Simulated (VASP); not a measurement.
# ErC3 (Cmmm) in VASP: a series of runs

Runs on ErC3. Level: PBE. Tasks: relaxation of cell and atoms.

Everything below comes from runs of VASP 6.6.1. Logs are shortened: lines on timing, memory, paths and dates and some standing lists are left out, and cuts for length are marked.

**1. The cell of the first run**

It takes space group Cmmm (No. 65, orthorhombic). The conventional cell has a = 5.115 Å, b = 6.312 Å, c = 4.104 Å, α = 90.00°, β = 90.00°, γ = 90.00°. Er (site symmetry mmm) has 6 C at 2.15 to 2.56 Å within 2.9 Å. C (site symmetry mmm) has 4 Er at 2.56 to 3.16 Å and 4 C at 2.80 Å within 3.4 Å. C (site symmetry 2mm) has 1 C at 1.31 Å within 1.8 Å.

The cell was generated, and may not be a known phase.

**2. Relaxation of cell and atoms, PBE**

INCAR reads:

```
ALGO = Normal ; EDIFF = 1E-7
EDIFFG = -0.08 ; ENCUT = 600
GGA = PE ; GGA_COMPAT = False
IBRION = 2 ; ISIF = 3
ISMEAR = 0 ; LASPH = True
LCHARG = False ; LMAXMIX = 6
LREAL = False ; LWAVE = False
NELM = 200 ; NELMIN = 4
NSW = 36 ; PREC = Accurate
SIGMA = 0.2
```

KPOINTS reads:

```
k-points
0
Gamma
  5 5 5
```

POSCAR reads:

```
ErC3
1.0
    2.5573076500     -3.1557707200      0.0000000000
    2.5573076500      3.1557707200      0.0000000000
    0.0000000000      0.0000000000      4.1044460900
Er C
1 3
Direct
    0.0000000000      0.0000000000      0.5000000000
    0.5000000000      0.5000000000      0.5000000000
    0.1284752300      0.1284752300      0.0000000000
    0.8715247700      0.8715247700      0.0000000000
```

Potentials or basis: VASP PAW PBE potentials, release 64 (Er_3, C), 4f in core.

On the command line:

```
> cat potpaw_PBE.64/Er_3/POTCAR potpaw_PBE.64/C/POTCAR > POTCAR
> mpirun -np 1 vasp_std > vasp.out
```

OUTCAR:

```text
EDIFF = 1E-7
   EDIFFG = -0.08
   ENCUT = 600
   GGA = PE
   IBRION = 2
   ISIF = 3
   ISMEAR = 0
   LASPH = True
   LREAL = False
   NELM = 200
   NELMIN = 4
   NSW = 36
   PREC = Accurate

 ion  position               nearest neighbor table
   1  0.000  0.000  0.500-   3 2.15   4 2.15   3 2.15   4 2.15   2 2.56   2 2.56
   2  0.500  0.500  0.500-   1 2.56   1 2.56
   3  0.128  0.128  0.000-   4 1.31   1 2.15   1 2.15
   4  0.872  0.872  0.000-   3 1.31   1 2.15   1 2.15

  LATTYP: Found a base centered orthorhombic cell.
 ALAT       =     5.1146153000
 B/A-ratio  =     1.2340207562
 C/A-ratio  =     0.8024936089

  Lattice vectors:

 A1 = (   2.5573076500,  -3.1557707200,   0.0000000000)
 A2 = (   2.5573076500,   3.1557707200,   0.0000000000)
 A3 = (   0.0000000000,   0.0000000000,   4.1044460900)

Analysis of symmetry for initial positions (statically):
=====================================================================
 Subroutine PRICEL returns:
 Original cell was already a primitive cell.

 Routine SETGRP: Setting up the symmetry group for a
 base centered orthorhombic supercell.

 Subroutine GETGRP returns: Found  8 space group operations
 (whereof  8 operations were pure point group operations)
 out of a pool of  8 trial point group operations.

The static configuration has the point symmetry D_2h.

Analysis of symmetry for dynamics (positions and initial velocities):
=====================================================================
 Subroutine PRICEL returns:
 Original cell was already a primitive cell.

 Routine SETGRP: Setting up the symmetry group for a
 base centered orthorhombic supercell.

 Subroutine GETGRP returns: Found  8 space group operations
 (whereof  8 operations were pure point group operations)
 out of a pool of  8 trial point group operations.

The dynamic configuration has the point symmetry D_2h.

 Subroutine INISYM returns: Found  8 space group operations
 (whereof  8 operations are pure point group operations),
 and found     1 'primitive' translations

----------------------------------------------------------------------------------------

                                     Primitive cell

  volume of cell :      66.2480

  direct lattice vectors                    reciprocal lattice vectors
     2.557307650 -3.155770720  0.000000000     0.195518126 -0.158439901  0.000000000
     2.557307650  3.155770720  0.000000000     0.195518126  0.158439901  0.000000000
     0.000000000  0.000000000  4.104446090     0.000000000  0.000000000  0.243638235

  length of vectors
     4.061860566  4.061860566  4.104446090     0.251655598  0.251655598  0.243638235

  position of ions in fractional coordinates (direct lattice)
     0.000000000  0.000000000  0.500000000
     0.500000000  0.500000000  0.500000000
     0.128475230  0.128475230  0.000000000
     0.871524770  0.871524770  0.000000000

  ion indices of the primitive-cell ions
   primitive index   ion index
                 1           1
                 2           2
                 3           3
                 4           4

----------------------------------------------------------------------------------------

 KPOINTS: k-points

Automatic generation of k-mesh.
 Grid dimensions read from file:
 generate k-points for:    5    5    5

 Generating k-lattice:

  Cartesian coordinates                     Fractional coordinates (reciprocal lattice)
     0.039103625 -0.031687980  0.000000000     0.200000000  0.000000000  0.000000000
     0.039103625  0.031687980  0.000000000     0.000000000  0.200000000  0.000000000
     0.000000000  0.000000000  0.048727647     0.000000000  0.000000000  0.200000000

  Length of vectors
     0.050331120  0.050331120  0.048727647

  Shift w.r.t. Gamma in fractional coordinates (k-lattice)
     0.000000000  0.000000000  0.000000000

 Subroutine IBZKPT returns following result:
 ===========================================

 Found     27 irreducible k-points:

 Following reciprocal coordinates:
            Coordinates               Weight
  0.000000  0.000000  0.000000      1.000000
  0.200000 -0.000000  0.000000      4.000000
  0.400000 -0.000000  0.000000      4.000000
  0.200000  0.200000  0.000000      2.000000
  0.400000  0.200000  0.000000      4.000000
 -0.400000  0.200000  0.000000      4.000000
[... 16 lines left out ...]
  0.400000  0.200000  0.400000      8.000000
 -0.400000  0.200000  0.400000      8.000000
 [... further k-points ...]
   k-points           NKPTS =     27   k-points in BZ     NKDIM =     27   number of bands    NBANDS=     14
   number of dos      NEDOS =    301   number of ions     NIONS =      4
   total plane-waves  NPLWV =  36864
   dimension x,y,z NGX =    32 NGY =   32 NGZ =   36
   dimension x,y,z NGXF=    64 NGYF=   64 NGZF=   72
   ions per type =               1   3
   NGX,Y,Z   is equivalent  to a cutoff of  13.10, 13.10, 14.58 a.u.
   NGXF,Y,Z  is equivalent  to a cutoff of  26.19, 26.19, 29.16 a.u.
 SYSTEM =  unknown system
   PREC   = accura    normal or accurate (medium, high low for compatibility)
   ISTART =      0    job   : 0-new  1-cont  2-samecut
   ICHARG =      2    charge: 1-file 2-atom 10-const
   ISPIN  =      1    spin polarized calculation?
   LNONCOLLINEAR =      F non collinear calculations
   LSORBIT =      F    spin-orbit coupling
   LASPH  =      T    aspherical Exc in radial PAW
   ENCUT  =  600.0 eV  44.10 Ry    6.64 a.u.   8.11  8.11  8.20*2*pi/ulx,y,z
   NELM   =    200;   NELMIN=  4; NELMDL= -5     # of ELM steps
   EDIFF  = 0.1E-06   stopping-criterion for ELM
   LREAL  =      F    real-space projection
   EDIFFG = -.8E-01   stopping-criterion for IOM
   NSW    =     36    number of steps for IOM
   IBRION =      2    ionic relax: 0-MD 1-quasi-New 2-CG
   NFREE  =      1    steps in history (QN), initial steepest desc. (CG)
   ISIF   =      3    stress and relaxation
   ISYM   =      2    0-nonsym 1-usesym 2-fastsym
   POTIM  = 0.5000    time-step for ionic-motion
   TEBEG  =    0.0;   TEEND  =   0.0 temperature during run
   PSTRESS=    0.0 pullay stress
   NELECT =      21.0000    total number of electrons
   NUPDOWN=      -1.0000    fix difference up-down
   EMIN   =  10.00;   EMAX   =-10.00  energy-range for DOS
   EFERMI =   0.00;   METHOD = LEGACY
   ISMEAR =     0;   SIGMA  =   0.20  broadening in eV -4-tet -1-fermi 0-gaus
   EFERMI_NEDOS =   21; number of points for ismear=-14 and -15
   IALGO  =     38    algorithm
   IMIX   =      4    mixing-type and parameters
     AMIX     =   0.40;   BMIX     =  1.00
     AMIX_MAG =   1.60;   BMIX_MAG =  1.00
  volume/ion in A,a.u.               =      16.56       111.77
  Fermi-wavevector in a.u.,A,eV,Ry     =   1.116238  2.109385 16.952697  1.245988
  Thomas-Fermi vector in A             =   2.252850
   LORBIT       =      0    0 simple, 1 ext, 2 COOP (PROOUT), +10 PAW based schemes
   GGA     = PE    functional components
   LHFCALC =     F    Hartree Fock is set to
   AEXX    =    0.0000 exact exchange contribution
   IVDW    =     0    specifies the selected vdW correction
   LEPSILON=     F    determine dielectric tensor
   LRPA    =     F    only Hartree local field effects (RPA)
 conjugate gradient relaxation of ions
 non-spin polarized calculation
 Gauss-broadening in eV      SIGMA  =   0.20
  energy-cutoff  :      600.00
  volume of cell :       66.25
 maximum number of plane-waves:      2236
   NGX = 17   NGY = 17   NGZ = 17

--------------------------------------- Ionic step        1  -------------------------------------------

 number of electron      21.0000000 magnetization

 Free energy of the ion-electron system (eV)
  ---------------------------------------------------
  ext. energy  EPLUGINS =         0.00000000
  ---------------------------------------------------
  free energy    TOTEN  =       -23.33486544 eV

  energy without entropy =      -23.27903175  energy(sigma->0) =      -23.30694859

------------------------ aborting loop because EDIFF is reached ----------------------------------------

  FORCE on cell =-STRESS in cart. coord.  units (eV):
  Direction    XX          YY          ZZ          XY          YZ          ZX
  --------------------------------------------------------------------------------------
  -------------------------------------------------------------------------------------
  Total       -5.6179379     -3.4463371     22.8049376      0.0000000      0.0000000      0.0000000
  in kB     -135.8671739    -83.3480357    551.5266454      0.0000000      0.0000000      0.0000000
  external PRESSURE =     110.7704786 kB  Pullay stress =       0.0000000 kB
[... 917 lines left out ...]
  band No.  band energies     occupation
      1     -21.5210      2.00000
      2     -21.4698      2.00000
      3     -21.2622      2.00000
      4     -11.3360      2.00000
      5      -6.8814      2.00000
      6      -3.2345      2.00000
      7      -2.0573      2.00000
      8      -1.1707      2.00000
      9       0.0248      2.00000
     10       0.7831      2.00000
     11       1.1795      1.93055
     12       3.1296      0.00000
     13       5.8931      0.00000
     14       7.3587      0.00000

 [... further k-points ...]

[... ionic steps 4 to 16 ...]

--------------------------------------- Ionic step       17  -------------------------------------------

 number of electron      20.9999999 magnetization

------------------------ aborting loop because EDIFF is reached ----------------------------------------

  FORCE on cell =-STRESS in cart. coord.  units (eV):
  Direction    XX          YY          ZZ          XY          YZ          ZX
  --------------------------------------------------------------------------------------
  -------------------------------------------------------------------------------------
  Total       -0.3867239      0.1930703      0.2369927     -0.0000000      0.0000000      0.0000000
  in kB      -10.3048571      5.1446581      6.3150377     -0.0000000      0.0000000      0.0000000
  external PRESSURE =       0.3849463 kB  Pullay stress =       0.0000000 kB
[... 61 lines left out ...]
  energy  without entropy=      -25.2911244059  energy(sigma->0) =      -25.32854774

--------------------------------------- Ionic step       19  -------------------------------------------

 number of electron      20.9999999 magnetization

 Free energy of the ion-electron system (eV)
  ---------------------------------------------------
  ext. energy  EPLUGINS =         0.00000000
  ---------------------------------------------------
  free energy    TOTEN  =       -25.36807626 eV

  energy without entropy =      -25.29457420  energy(sigma->0) =      -25.33132523

 E-fermi :   1.3557     XC(G=0): -10.0229

 val. band max:        1.3270706578   @ k =   0.4000  -0.0000   0.2000
 cond. band min:       1.3562539341   @ k =  -0.4000   0.4000   0.4000
 fundamental gap:      0.0291832762
 Fermi energy:         1.3557429730

 k-point     1 :       0.0000    0.0000    0.0000
  band No.  band energies     occupation
      1     -21.5956      2.00000
      2     -21.4345      2.00000
      3     -21.3052      2.00000
      4     -12.3280      2.00000
      5      -7.7655      2.00000
      6      -1.1901      2.00000
      7      -1.1639      2.00000
      8      -0.1858      2.00000
      9       1.0492      1.96983
     10       2.3532      0.00000
     11       2.6448      0.00000
     12       2.7014      0.00000
[... 424 lines left out ...]
  FREE ENERGIE OF THE ION-ELECTRON SYSTEM (eV)
  ---------------------------------------------------
  free  energy   TOTEN  =       -25.3680762648 eV

  energy  without entropy=      -25.2945742033  energy(sigma->0) =      -25.33132523

 reached required accuracy - stopping structural energy minimisation
```

It took 4.1 min on 1 thread of AMD EPYC 9R45 (Zen 5), shared host; peak memory 0.19 GiB.

Results:

```yaml
Free_energy: -25.3681 eV
Relaxed_volume: 15.06 Å³/atom
Relaxed_cell: a = 3.568 Å, b = 3.568 Å, c = 4.759 Å, α = 90.00°, β = 90.00°, γ = 96.13°
Space_group_after_relaxing_to_0.1_Å: Cmmm (No. 65)
Energy_gained_by_relaxing: 508.3 meV/atom
Ionic_steps: 19
Pressure_after_relaxing: 0.4 GPa
Largest_force_after_relaxing: 0.007 eV/Å
Band_gap_on_the_k_mesh: zero (an odd number of electrons rules out a gap without spin polarisation)
```

Forces on the atoms (eV/Å):
```
Er   0.000  0.000  0.000
C    0.000  0.000  0.000
C    0.007  0.000  0.000
C   -0.007  0.000  0.000
```

The path:
| step | energy change (eV) | largest force (eV/Å) | pressure (GPa) | volume (Å³) |
| --- | --- | --- | --- | --- |
| 1 | 0.0000 | 0.2974 | 11.08 | 66.25 |
| 2 | -1.1601 | 6.6325 | -2.98 | 75.47 |
| 3 | -1.6716 | 1.9849 | -3.32 | 71.98 |
| 4 | -1.4370 | 5.3139 | -11.84 | 69.31 |
| 5 | -1.7352 | 0.9494 | -6.30 | 71.23 |
| 6 | -1.9196 | 0.5005 | -3.87 | 66.14 |
| 7 | -1.9817 | 0.0844 | -1.16 | 62.51 |
| 8 | -1.9846 | 0.0435 | -0.18 | 61.49 |
| 9 | -2.0005 | 0.9157 | -0.50 | 60.40 |
| 10 | -2.0006 | 0.9591 | -0.49 | 60.35 |
| 11 | -2.0115 | 0.5878 | 0.43 | 59.86 |
| 12 | -2.0173 | 0.0841 | 1.74 | 59.22 |
| 13 | -2.0174 | 0.0345 | 1.84 | 59.16 |
| 14 | -2.0214 | 0.0921 | 1.57 | 59.30 |
| 15 | -2.0292 | 0.2497 | 0.78 | 59.70 |
| 16 | -2.0297 | 0.5096 | -0.53 | 60.48 |
| 17 | -2.0317 | 0.3921 | 0.04 | 60.13 |
| 18 | -2.0311 | 0.4918 | 0.82 | 60.37 |
| 19 | -2.0332 | 0.0066 | 0.39 | 60.24 |

Final structure:
```cif
data_structure
_symmetry_space_group_name_H-M 'P 1'
_symmetry_Int_Tables_number 1
_cell_length_a 3.5682
_cell_length_b 3.5682
_cell_length_c 4.7585
_cell_angle_alpha 90.000
_cell_angle_beta 90.000
_cell_angle_gamma 96.129
_cell_volume 60.24
loop_
_atom_site_label
_atom_site_type_symbol
_atom_site_fract_x
_atom_site_fract_y
_atom_site_fract_z
_atom_site_occupancy
Er1 Er 0.00000 0.00000 0.50000 1
C1 C 0.50000 0.50000 0.50000 1
C2 C 0.13444 0.13444 0.00000 1
C3 C 0.86556 0.86556 0.00000 1
```

Levels at points of the mesh, in eV from the Fermi level:
```tsv
k point	band 7	band 8	band 9	band 10	band 11	band 12	band 13	band 14
(0.00, 0.00, 0.00)	-2.52	-1.54	-0.31	1.00	1.29	1.35	1.46	2.50
```

Caveat: a cell axis changed by over 15 % at a fixed basis, so the end point is rough; spin-orbit coupling is left out, which moves the levels of the heavy elements; the 4f electrons are frozen in the core, so they carry no moment and show no levels; an odd number of electrons without spin polarisation forces a metal; a magnetic or distorted state may lie lower.

**3. Relaxation of cell and atoms, PBE**

This run uses another cell than the first one, of 14.00 Å³/atom.

INCAR reads:

```
SYSTEM = ErC3
PREC = Accurate
ENCUT = 600
EDIFF = 1E-7
ISMEAR = 0
SIGMA = 0.2
LREAL = .False.
LASPH = .True.
NELM = 200
ALGO = Normal
ISIF = 3
LWAVE = .False.
LCHARG = .False.
GGA = PE
IBRION = 2
NSW = 36
EDIFFG = -0.08
GGA_COMPAT = .False.
NELMIN = 4
LMAXMIX = 6
```

KPOINTS reads:

```
regular mesh
0
Gamma
  5 5 7
  0 0 0
```

POSCAR reads:

```
ErC3
1.0
    2.7554124400     -3.7535001800      0.0000000000
    2.7554124400      3.7535001800      0.0000000000
    0.0000000000      0.0000000000      2.7066827700
Er C
1 3
Direct
    0.0000000000      0.0000000000      0.0000000000
    0.5000000000      0.5000000000      0.0000000000
    0.0000000000      0.5000000000      0.5000000000
    0.5000000000      0.0000000000      0.5000000000
```

Potentials or basis: VASP PAW PBE potentials, release 64 (Er_3, C), 4f in core.

On the command line:

```
> cat potpaw_PBE.64/Er_3/POTCAR potpaw_PBE.64/C/POTCAR > POTCAR
> mpirun -np 1 vasp_std > vasp.out
```

It took 3.7 min on 1 thread of AMD EPYC 9R45 (Zen 5), shared host; peak memory 0.2 GiB.

The run converged. Its results:

* Free energy: -24.0527 eV
* Relaxed volume: 10.80 Å³/atom
* Relaxed cell: a = 3.529 Å, b = 3.529 Å, c = 3.470 Å, α = 90.00°, β = 90.00°, γ = 90.33°
* Space group after relaxing (to 0.1 Å): Pm-3m (No. 221)
* Energy gained by relaxing: 800.6 meV/atom
* Ionic steps: 14
* Pressure after relaxing: -0.2 GPa
* Band gap on the k mesh: zero (an odd number of electrons rules out a gap without spin polarisation)

Stress tensor (GPa, compression positive):
```
 0.50  0.00  0.00
 0.00 -0.08  0.00
 0.00  0.00 -1.06
```

Step by step:
| step | energy change (eV) | largest force (eV/Å) | pressure (GPa) | volume (Å³) |
| --- | --- | --- | --- | --- |
| 1 | 0.0000 | 0.0000 | -17.53 | 55.99 |
| 2 | -1.4807 | 0.0000 | 4.97 | 44.20 |
| 3 | -1.5137 | 0.0000 | 11.11 | 42.62 |
| 4 | -2.4098 | 0.0000 | 5.80 | 43.52 |
| 5 | -2.2520 | 0.0000 | 5.71 | 43.11 |
| 6 | -2.7135 | 0.0000 | 3.83 | 43.82 |
| 7 | -2.7719 | 0.0000 | 3.61 | 43.85 |
| 8 | -2.7987 | 0.0000 | 3.42 | 43.88 |
| 9 | -3.0325 | 0.0000 | -8.01 | 46.22 |
| 10 | -3.0327 | 0.0000 | -8.05 | 46.24 |
| 11 | -3.1918 | 0.0000 | 2.00 | 42.61 |
| 12 | -3.1955 | 0.0000 | 0.52 | 43.01 |
| 13 | -3.1955 | 0.0000 | 0.27 | 43.07 |
| 14 | -3.2025 | 0.0000 | -0.21 | 43.21 |

Final structure:
```xyz
4
Lattice="2.4882 -2.5024 0.0000 2.4882 2.5024 0.0000 0.0000 0.0000 3.4699" Properties=species:S:1:pos:R:3 pbc="T T T"
Er    0.0000    0.0000    0.0000
C     2.4882    0.0000    0.0000
C     1.2441    1.2512    1.7350
C     1.2441   -1.2512    1.7350
```

Levels at points of the mesh, in eV from the Fermi level:
```
           k point  band 6  band 7  band 8  band 9  band 10  band 11  band 12  band 13  band 14
(0.00, 0.00, 0.00)   -7.20   -3.11   -3.05   -2.95     0.94     0.97     1.00     4.24     4.31
```

Caveat: the volume moved by over 15 % at a fixed basis, so the end points are rough; spin-orbit coupling is left out, which moves the levels of the heavy elements; the 4f electrons are frozen in the core, so they carry no moment and show no levels; an odd number of electrons without spin polarisation forces a metal; a magnetic or distorted state may lie lower. Spin polarisation is off, so any magnetic state and its effect on volume and gap are missing.

The gap in the log of VASP goes by the Fermi energy; the results here count the filled bands.